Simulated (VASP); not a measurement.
# Nb (Fd-3m) in VASP: single point with r2SCAN

Aim: the single point of Nb with r2SCAN.

Everything below comes from runs of VASP 6.6.1. Logs are shortened: lines on timing, memory, paths and dates and some standing lists are left out, and cuts for length are marked.

## 1. The cell of the first run

Symmetry: Fd-3m, No. 227, cubic system. Conventional cell: a = 5.931 Å, b = 5.931 Å, c = 5.931 Å, α = 90.00°, β = 90.00°, γ = 90.00°. Nb (site symmetry -43m) has 4 Nb at 2.57 Å within 3.4 Å.

This isn't the form of Nb at room conditions, which is bcc.

## 2. Single point, r2SCAN, collinear spin (26.07 Å³/atom)

The input, POSCAR:

```
Nb
1.0
    0.0000000000      2.9653411593      2.9653411593
    2.9653411593      0.0000000000      2.9653411593
    2.9653411593      2.9653411593      0.0000000000
Nb
2
Direct
    0.1250000000      0.1250000000      0.1250000000
    0.8750000000      0.8750000000      0.8750000000
```

The input, INCAR.step1:

```
SYSTEM = Nb
PREC = Accurate
ENCUT = 520
ISMEAR = -1
SIGMA = 0.05
LREAL = .False.
LASPH = .True.
NELM = 150
ISPIN = 2
MAGMOM = 1 1
LMAXMIX = 4
NBANDS = 24
GGA = PE
ALGO = Normal
EDIFF = 1E-4
LWAVE = .True.
LCHARG = .False.
```

The input, INCAR.step2:

```
SYSTEM = Nb
PREC = Accurate
ENCUT = 520
EDIFF = 1E-6
ISMEAR = -1
SIGMA = 0.05
LREAL = .False.
LASPH = .True.
NELM = 150
ALGO = Normal
ISIF = 2
LWAVE = .False.
LCHARG = .True.
ISPIN = 2
MAGMOM = 1 1
LORBIT = 11
LMAXMIX = 4
METAGGA = R2SCAN
LMIXTAU = .True.
LELF = .True.
LVHAR = .True.
NBANDS = 24
ISTART = 1
```

The input, KPOINTS:

```
regular mesh
0
Gamma
  15 15 15
  0 0 0
```

Potentials or basis: VASP PAW PBE potentials, release 64 (Nb_sv).

Launch:

```
$ cat potpaw_PBE.64/Nb_sv/POTCAR > POTCAR
$ cp INCAR.step1 INCAR
$ mpirun -np 1 vasp_std > vasp.out
$ cp INCAR.step2 INCAR
$ mpirun -np 1 vasp_std > vasp.out
```

OUTCAR:

```text
SYSTEM = Nb
   PREC = Accurate
   ENCUT = 520
   EDIFF = 1E-6
   ISMEAR = -1
   LREAL = .False.
   LASPH = .True.
   NELM = 150
   ISIF = 2
   ISPIN = 2
   LORBIT = 11
   METAGGA = R2SCAN
   ISTART = 1

 ion  position               nearest neighbor table
   1  0.125  0.125  0.125-   2 2.57   2 2.57   2 2.57   2 2.57
   2  0.875  0.875  0.875-   1 2.57   1 2.57   1 2.57   1 2.57

  LATTYP: Found a face centered cubic cell.
 ALAT       =     5.9306823186

  Lattice vectors:

 A1 = (   0.0000000000,   2.9653411593,   2.9653411593)
 A2 = (   2.9653411593,   0.0000000000,   2.9653411593)
 A3 = (   2.9653411593,   2.9653411593,   0.0000000000)

Analysis of symmetry for initial positions (statically):
=====================================================================
 Subroutine PRICEL returns:
 Original cell was already a primitive cell.

 Routine SETGRP: Setting up the symmetry group for a
 face centered cubic supercell.

 Subroutine GETGRP returns: Found 48 space group operations
 (whereof 12 operations were pure point group operations)
 out of a pool of 48 trial point group operations.

The static configuration has the point symmetry D_3d.
 The point group associated with its full space group is O_h .

Analysis of symmetry for dynamics (positions and initial velocities):
=====================================================================
 Subroutine PRICEL returns:
 Original cell was already a primitive cell.

 Routine SETGRP: Setting up the symmetry group for a
 face centered cubic supercell.

 Subroutine GETGRP returns: Found 48 space group operations
 (whereof 12 operations were pure point group operations)
 out of a pool of 48 trial point group operations.

The dynamic configuration has the point symmetry D_3d.
 The point group associated with its full space group is O_h .

Analysis of structural, dynamic, and magnetic symmetry:
=====================================================================
 Subroutine PRICEL returns:
 Original cell was already a primitive cell.

 Routine SETGRP: Setting up the symmetry group for a
 face centered cubic supercell.

 Subroutine GETGRP returns: Found 48 space group operations
 (whereof 12 operations were pure point group operations)
 out of a pool of 48 trial point group operations.

The overall configuration has the point symmetry D_3d.
 The point group associated with its full space group is O_h .

 Subroutine INISYM returns: Found 48 space group operations
 (whereof 12 operations are pure point group operations),
 and found     1 'primitive' translations

----------------------------------------------------------------------------------------

                                     Primitive cell

  volume of cell :      52.1500

  direct lattice vectors                    reciprocal lattice vectors
     0.000000000  2.965341159  2.965341159    -0.168614663  0.168614663  0.168614663
     2.965341159  0.000000000  2.965341159     0.168614663 -0.168614663  0.168614663
     2.965341159  2.965341159  0.000000000     0.168614663  0.168614663 -0.168614663

  length of vectors
     4.193625685  4.193625685  4.193625685     0.292049163  0.292049163  0.292049163

  position of ions in fractional coordinates (direct lattice)
     0.125000000  0.125000000  0.125000000
     0.875000000  0.875000000  0.875000000

  ion indices of the primitive-cell ions
   primitive index   ion index
                 1           1
                 2           2

----------------------------------------------------------------------------------------

 KPOINTS: regular mesh

Automatic generation of k-mesh.
 Grid dimensions read from file:
 generate k-points for:   15   15   15

 Generating k-lattice:

  Cartesian coordinates                     Fractional coordinates (reciprocal lattice)
    -0.011240978  0.011240978  0.011240978     0.066666667  0.000000000  0.000000000
     0.011240978 -0.011240978  0.011240978     0.000000000  0.066666667  0.000000000
     0.011240978  0.011240978 -0.011240978     0.000000000  0.000000000  0.066666667

  Length of vectors
     0.019469944  0.019469944  0.019469944

  Shift w.r.t. Gamma in fractional coordinates (k-lattice)
     0.000000000  0.000000000  0.000000000

 Subroutine IBZKPT returns following result:
 ===========================================

 Found    120 irreducible k-points:

 Following reciprocal coordinates:
            Coordinates               Weight
  0.000000  0.000000  0.000000      1.000000
  0.066667  0.000000  0.000000      8.000000
  0.133333  0.000000  0.000000      8.000000
  0.200000  0.000000  0.000000      8.000000
  0.266667  0.000000  0.000000      8.000000
  0.333333  0.000000  0.000000      8.000000
[... 16 lines left out ...]
  0.133333  0.133333  0.000000      6.000000
  0.200000  0.133333  0.000000     24.000000
 [... further k-points ...]
   k-points           NKPTS =    120   k-points in BZ     NKDIM =    120   number of bands    NBANDS=     24
   number of dos      NEDOS =    301   number of ions     NIONS =      2
   total plane-waves  NPLWV =  32768
   dimension x,y,z NGX =    32 NGY =   32 NGZ =   32
   dimension x,y,z NGXF=    64 NGYF=   64 NGZF=   64
   ions per type =               2
   NGX,Y,Z   is equivalent  to a cutoff of  12.69, 12.69, 12.69 a.u.
   NGXF,Y,Z  is equivalent  to a cutoff of  25.37, 25.37, 25.37 a.u.
 SYSTEM =  Nb
   PREC   = accura    normal or accurate (medium, high low for compatibility)
   ISTART =      1    job   : 0-new  1-cont  2-samecut
   ICHARG =      0    charge: 1-file 2-atom 10-const
   ISPIN  =      2    spin polarized calculation?
   LNONCOLLINEAR =      F non collinear calculations
   LSORBIT =      F    spin-orbit coupling
   LASPH  =      T    aspherical Exc in radial PAW
   ENCUT  =  520.0 eV  38.22 Ry    6.18 a.u.   7.80  7.80  7.80*2*pi/ulx,y,z
   NELM   =    150;   NELMIN=  2; NELMDL=  0     # of ELM steps
   EDIFF  = 0.1E-05   stopping-criterion for ELM
   LREAL  =      F    real-space projection
   EDIFFG = 0.1E-04   stopping-criterion for IOM
   NSW    =      0    number of steps for IOM
   IBRION =     -1    ionic relax: 0-MD 1-quasi-New 2-CG
   NFREE  =      0    steps in history (QN), initial steepest desc. (CG)
   ISIF   =      2    stress and relaxation
   ISYM   =      2    0-nonsym 1-usesym 2-fastsym
   POTIM  = 0.5000    time-step for ionic-motion
   TEBEG  =    0.0;   TEEND  =   0.0 temperature during run
   PSTRESS=    0.0 pullay stress
   NELECT =      26.0000    total number of electrons
   NUPDOWN=      -1.0000    fix difference up-down
   EMIN   =  10.00;   EMAX   =-10.00  energy-range for DOS
   EFERMI =   0.00;   METHOD = LEGACY
   ISMEAR =    -1;   SIGMA  =   0.05  broadening in eV -4-tet -1-fermi 0-gaus
   EFERMI_NEDOS =   21; number of points for ismear=-14 and -15
   IALGO  =     38    algorithm
   IMIX   =      4    mixing-type and parameters
     AMIX     =   0.40;   BMIX     =  1.00
     AMIX_MAG =   1.60;   BMIX_MAG =  1.00
  volume/ion in A,a.u.               =      26.07       175.96
  Fermi-wavevector in a.u.,A,eV,Ry     =   1.298119  2.453090 22.927365  1.685114
  Thomas-Fermi vector in A             =   2.429468
   LORBIT       =     11    0 simple, 1 ext, 2 COOP (PROOUT), +10 PAW based schemes
   METAGGA = R2SCAN    functional components
   LHFCALC =     F    Hartree Fock is set to
   AEXX    =    0.0000 exact exchange contribution
   IVDW    =     0    specifies the selected vdW correction
   LEPSILON=     F    determine dielectric tensor
   LRPA    =     F    only Hartree local field effects (RPA)
 spin polarized calculation
  energy-cutoff  :      520.00
  volume of cell :       52.15
 maximum number of plane-waves:      1422
   NGX = 15   NGY = 15   NGZ = 15

 number of electron      26.0000001 magnetization       0.0049032

 Free energy of the ion-electron system (eV)
  ---------------------------------------------------
  ext. energy  EPLUGINS =         0.00000000
  ---------------------------------------------------
  free energy    TOTEN  =       -44.32864689 eV

  energy without entropy =      -44.29985824  energy(sigma->0) =      -44.31425256

 E-fermi :   6.6195     XC(G=0): -10.9881

 val. band max:        6.6192863830   @ k =  -0.4000   0.3333   0.1333
 cond. band min:       6.6204484167   @ k =   0.2000   0.1333   0.0667
 fundamental gap:      0.0011620337
 Fermi energy:         6.6194813127

 spin component 1

 k-point     1 :       0.0000    0.0000    0.0000
  band No.  band energies     occupation
      1     -49.6596      1.00000
      2     -48.9404      1.00000
      3     -25.3819      1.00000
      4     -25.3819      1.00000
      5     -25.3819      1.00000
      6     -24.2147      1.00000
[... 16 lines left out ...]
     23      18.4503      0.00000
     24      19.0177      0.00000
[... 598 lines left out ...]
      2     -48.9938      1.00000
      3     -25.4635      1.00000
      4     -25.4633      1.00000
      5     -25.3093      1.00000
      6     -24.2917      1.00000
[... 16 lines left out ...]
     23      19.1739      0.00000
     24      19.4352      0.00000

 [... further k-points ...]

 spin component 2

 k-point     1 :       0.0000    0.0000    0.0000
  band No.  band energies     occupation
      1     -49.6580      1.00000
      2     -48.9390      1.00000
      3     -25.3799      1.00000
      4     -25.3799      1.00000
      5     -25.3799      1.00000
      6     -24.2132      1.00000
[... 16 lines left out ...]
     23      18.4512      0.00000
     24      19.0207      0.00000
[... 598 lines left out ...]
      2     -48.9924      1.00000
      3     -25.4616      1.00000
      4     -25.4614      1.00000
      5     -25.3074      1.00000
      6     -24.2902      1.00000
[... 16 lines left out ...]
     23      19.1755      0.00000
     24      19.4368      0.00000

 [... further k-points ...]

------------------------ aborting loop because EDIFF is reached ----------------------------------------

  FORCE on cell =-STRESS in cart. coord.  units (eV):
  Direction    XX          YY          ZZ          XY          YZ          ZX
  --------------------------------------------------------------------------------------
  -------------------------------------------------------------------------------------
  Total       -0.8030684     -0.8030684     -0.8030684      0.0000000     -0.0000000     -0.0000000
  in kB      -24.6722706    -24.6722706    -24.6722706      0.0000000     -0.0000000     -0.0000000
  external PRESSURE =     -24.6722706 kB  Pullay stress =       0.0000000 kB

 VOLUME and BASIS-vectors are now :
 -----------------------------------------------------------------------------
  energy-cutoff  :      520.00
  volume of cell :       52.15
      direct lattice vectors                 reciprocal lattice vectors
     0.000000000  2.965341159  2.965341159    -0.168614663  0.168614663  0.168614663
     2.965341159  0.000000000  2.965341159     0.168614663 -0.168614663  0.168614663
     2.965341159  2.965341159  0.000000000     0.168614663  0.168614663 -0.168614663

 POSITION                                       TOTAL-FORCE (eV/Angst)
 -----------------------------------------------------------------------------------
      0.74134      0.74134      0.74134        -0.000000      0.000000      0.000000
      5.18935      5.18935      5.18935         0.000000     -0.000000     -0.000000
 -----------------------------------------------------------------------------------
    total drift:                                0.000000      0.000000     -0.000000

  FREE ENERGIE OF THE ION-ELECTRON SYSTEM (eV)
  ---------------------------------------------------
  free  energy   TOTEN  =       -44.3286468853 eV

  energy  without entropy=      -44.2998582413  energy(sigma->0) =      -44.31425256

 total charge

# of ion       s       p       d       tot
------------------------------------------
    1        2.249   5.898   2.812  10.959
    2        2.249   5.898   2.812  10.959
--------------------------------------------------
tot          4.499  11.797   5.623  21.919

 magnetization (x)

# of ion       s       p       d       tot
------------------------------------------
    1        0.000   0.000   0.002   0.002
    2        0.000   0.000   0.002   0.002
--------------------------------------------------
tot          0.000   0.000   0.004   0.004
```

It took 5.4 min on 1 thread of Intel Xeon 6975P-C (Granite Rapids), shared host; peak memory 0.35 GiB.

What came out:

- Free energy: -44.3286 eV
- Pressure: -2.5 GPa
- Band gap on the k mesh: zero (filled and empty bands overlap)
- Net moment: 0.00 μB per cell
- Valence electrons inside the program's atomic spheres: Nb 10.96

Levels at points of the mesh, in eV from the Fermi level:
Spin up:
| k point | band 9 | band 10 | band 11 | band 12 | band 13 | band 14 | band 15 | band 16 | band 17 | band 18 |
| --- | --- | --- | --- | --- | --- | --- | --- | --- | --- | --- |
| (0.00, 0.00, 0.00) | -4.57 | -1.42 | -1.42 | -0.61 | -0.61 | -0.61 | 1.99 | 1.99 | 1.99 | 5.48 |
Spin down:
```tsv
k point	band 9	band 10	band 11	band 12	band 13	band 14	band 15	band 16	band 17	band 18
(0.00, 0.00, 0.00)	-4.57	-1.42	-1.42	-0.60	-0.60	-0.60	1.99	1.99	1.99	5.48
```

Caveat: the PAW data sets were made with another functional, which shifts forces and pressure a little.
